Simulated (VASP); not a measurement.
Input of a VASP 6.6.1 run:

INCAR

```
PREC = Accurate
ENCUT = 600
EDIFF = 1E-8
ISMEAR = 0
SIGMA = 0.01
LREAL = False
LASPH = True
NELM = 60
ALGO = Normal
ISIF = 3
LWAVE = False
LCHARG = False
GGA = CA
NBANDS = 16
IBRION = 6
NFREE = 2
POTIM = 0.015
NSW = 1
```

KPOINTS

```
Automatic mesh
0
Gamma
  10 10 10
```

POSCAR

```
GaN
1.0
    0.0000000000      2.2136478995      2.2136478995
    2.2136478995      0.0000000000      2.2136478995
    2.2136478995      2.2136478995      0.0000000000
Ga N
1 1
Direct
    0.0000000000      0.0000000000      0.0000000000
    0.2500000000      0.2500000000      0.2500000000
```

Potentials or basis: VASP PAW LDA potentials, release 64 (Ga_d, N).

Run with:

```bash
$ cat potpaw_LDA.64/Ga_d/POTCAR potpaw_LDA.64/N/POTCAR > POTCAR
$ mpirun -np 1 vasp_std > vasp.out
```

Task: What does it give for the elastic constants C11, C12, C44?

Result: 306, 181, 164 GPa.

Task: What does it give for the Voigt bulk modulus?

Result: 222 GPa.

Task: Estimate the highest phonon frequency at Γ, LO-TO splitting left out.

Result: 573 cm⁻¹.

Phonon frequencies in cm⁻¹ (negative: imaginary):
| q point | frequencies |
| --- | --- |
| (0.000, 0.000, 0.000) | 0 0 0 573 573 573 |

Note on the elastic constants: the cell is under a pressure of 5.1 GPa, the mean of the first three numbers on the first "in kB" line of OUTCAR. VASP's IBRION = 6 tables leave the pressure out of the nine constants of the upper-left block (C11, C12, …, C33). This is a convention, and it matters only for a stressed cell: the moduli and the test of stability need the slopes of stress against strain, which include it. So 5.1 GPa was added to those nine, and the others, such as C44, are unchanged. That makes C11 306 GPa in place of 301, and the Voigt bulk modulus 222 GPa in place of 217.

Caveat: the cell is under stress, which shifts elastic constants.

The LDA elastic-constant run behind this (2 atoms in its input) took 16 min of wall time on one MPI rank of AMD EPYC 7R13. The host was shared with other jobs.
